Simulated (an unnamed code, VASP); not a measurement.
Si in VASP and in the unnamed code

Contents of INCAR:

```
PREC = Accurate ; ENCUT = 520
EDIFF = 1E-6 ; ISMEAR = -1
SIGMA = 0.1 ; LREAL = F
LASPH = T ; NELM = 80
ALGO = Normal ; ISIF = 2
LWAVE = F ; LCHARG = F
NBANDS = 13
```

KPOINTS

```
regular mesh
0
Gamma
  11 11 16
```

Contents of POSCAR:

```
Si
1.0
    4.5328419437      0.0000000000      0.0000000000
   -2.2664209719      3.9255562746      0.0000000000
    0.0000000000      0.0000000000      2.5997497481
Si
3
Direct
    1.0000000000      0.0000000000      0.0000000000
    0.3333333333      0.6666666667      0.5000000000
    0.6666666667      0.3333333333      0.5000000000
```

Input for the unnamed code:

```yaml
crystal:
  lattice:
    - [4.5328419437, 0.0, 0.0]
    - [-2.2664209719, 3.9255562746, 0.0]
    - [0.0, 0.0, 2.5997497481]
  atoms:
    - { symbol: Si, position: [1.0, 0.0, 0.0] }
    - { symbol: Si, position: [0.3333333333, 0.6666666667, 0.5] }
    - { symbol: Si, position: [0.6666666667, 0.3333333333, 0.5] }
hamiltonian:
  xc: lda
  pseudopotentials:
    kind: paw
    paw:
      Si: "pseudopotentials/Si.paw"
basis:
  ecutwfc: 420
  fft_grid_basis: typed
kpoints:
  mp_grid: { grid: [11, 11, 16], shift: [0, 0, 0] }
magnetization:
  spin_polarized: false
scf:
  occupations: { method: fermi_dirac, width: 0.1 }
output:
  stress: true
```

Alike in both runs: task single point; functional LDA; k mesh 11 × 11 × 16; occupations fermi-dirac, width 0.1 eV; no spin polarisation.

|  | VASP | unnamed code |
| --- | --- | --- |
| version | VASP 6.6.1 | unnamed code |
| potentials or method | VASP PAW LDA potentials, release 64 (Si), cutoff 520 eV | plane waves (420 eV) with PAW, scalar-relativistic |
| valence electrons in the cell | 12 | 12 |

VASP gave:

- pressure (GPa): -6.6
- traceless stress, the component that is largest in VASP (GPa): -0.91

**Question.** What did the unnamed code give for the same quantities?

**Answer.** Pressure (GPa): -6.6; traceless stress, the component that is largest in VASP (GPa): -0.92.

LDA's correlation is that of Perdew and Zunger in VASP and of Perdew and Wang (1992) in the unnamed code.
